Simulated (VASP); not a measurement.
A run of VASP 6.6.1:

POSCAR

```
FeCo
1.0
    2.8007074890      0.0000000000      0.0000000000
    0.0000000000      2.8007074890      0.0000000000
    0.0000000000      0.0000000000      2.8007074890
Fe Co
1 1
Direct
    0.5000000000      0.5000000000      0.5000000000
    0.0000000000      0.0000000000      0.0000000000
```

INCAR.step1

```
SYSTEM = FeCo
ALGO     = Normal         ! electronic algorithm
EDIFF    = 1E-5           ! SCF threshold, eV
ENCUT    = 660            ! plane-wave cutoff, eV
GGA      = PE             ! functional
GGA_COMPAT= .False.      
ISMEAR   = 0              ! smearing method
ISPIN    = 2              ! spin polarisation
LASPH    = .True.         ! aspherical terms in the spheres
LCHARG   = .False.        ! write CHGCAR
LMAXMIX  = 4              ! l up to which the mixer works
LREAL    = .False.        ! projectors in reciprocal space
LWAVE    = .True.         ! write WAVECAR
MAGMOM   = 3.39 2.16      ! initial moments
NBANDS   = 20             ! bands
NELM     = 200            ! most SCF steps
PREC     = Accurate       ! precision mode
SIGMA    = 0.05           ! smearing width, eV
```

File INCAR.step2:

```
SYSTEM = FeCo
ALGO     = Normal         ! electronic algorithm
EDIFF    = 1E-6           ! SCF threshold, eV
ENCUT    = 660            ! plane-wave cutoff, eV
GGA_COMPAT= .False.      
ISIF     = 2              ! what is computed and relaxed
ISMEAR   = 0              ! smearing method
ISPIN    = 2              ! spin polarisation
ISTART   = 1            
LASPH    = .True.         ! aspherical terms in the spheres
LCHARG   = .False.        ! write CHGCAR
LMAXMIX  = 4              ! l up to which the mixer works
LMIXTAU  = .True.       
LORBIT   = 11             ! projections on sites
LREAL    = .False.        ! projectors in reciprocal space
LWAVE    = .False.        ! write WAVECAR
MAGMOM   = 3.39 2.16      ! initial moments
METAGGA  = R2SCAN         ! meta-GGA
NBANDS   = 20             ! bands
NELM     = 200            ! most SCF steps
PREC     = Accurate       ! precision mode
SIGMA    = 0.05           ! smearing width, eV
```

Contents of KPOINTS:

```
k-points
0
Gamma
  16 16 16
  0 0 0
```

Potentials or basis: VASP PAW PBE potentials, release 64 (Fe, Co).

Run with:

```sh
$ cat potpaw_PBE.64/Fe/POTCAR potpaw_PBE.64/Co/POTCAR > POTCAR
$ cp INCAR.step1 INCAR
$ mpirun -np 1 vasp_std > vasp.out
$ cp INCAR.step2 INCAR
$ mpirun -np 1 vasp_std > vasp.out
```

Hardware: 1 thread of Oxide Virtual Turin-like Processor, with other jobs on the host.

Estimate the wall time of this run.

It took 14 min on 1 thread of Oxide Virtual Turin-like Processor, on a shared host, peak memory 0.25 GiB. Counts: k points 165.
